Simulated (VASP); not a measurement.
A run of VASP 6.6.1 is set up as follows.

INCAR

```
PREC = Accurate ; ENCUT = 600
EDIFF = 1E-6 ; ISMEAR = 1
SIGMA = 0.1 ; LREAL = F
LASPH = T ; NELM = 120
ALGO = Normal ; ISIF = 2
LWAVE = F ; LCHARG = F
NBANDS = 25 ; GGA_COMPAT = F
```

KPOINTS

```
regular mesh
0
Gamma
  8 8 8
```

File POSCAR:

```
ZrNbCN
1.0
    1.6140110000      0.9318500000      5.3024090000
   -1.6140110000      0.9318500000      5.3024090000
    0.0000000000     -1.8636990000      5.3024090000
Zr Nb C N
1 1 1 1
Direct
    0.2523510000      0.2523510000      0.2523510000
    0.7467780000      0.7467780000      0.7467780000
    0.0032760000      0.0032760000      0.0032760000
    0.4975950000      0.4975950000      0.4975950000
```

Potentials or basis: VASP PAW LDA potentials, release 64 (Zr_sv, Nb_sv, C, N).

Launch:

```sh
$ cat potpaw_LDA.64/Zr_sv/POTCAR potpaw_LDA.64/Nb_sv/POTCAR potpaw_LDA.64/C/POTCAR potpaw_LDA.64/N/POTCAR > POTCAR
$ mpirun -np 1 vasp_std > vasp.out
```

Predict the largest force.

0.072 eV/Å.

Estimate the band gap on the k mesh.

zero (band 17 reaches 12.29 eV, above the bottom of band 18 at 10.71 eV).

What does it give for the pressure?

-15.1 GPa.

Forces in eV/Å, atoms in the order of the input:
```
Zr   0.000  0.000 -0.043
Nb   0.000  0.000  0.072
C    0.000  0.000  0.024
N    0.000  0.000 -0.053
```

Run time: the LDA single point behind this (4 atoms in its input) took 8 min of wall time on one MPI rank of Intel Xeon 8259CL. The host was shared, so the time is rough.
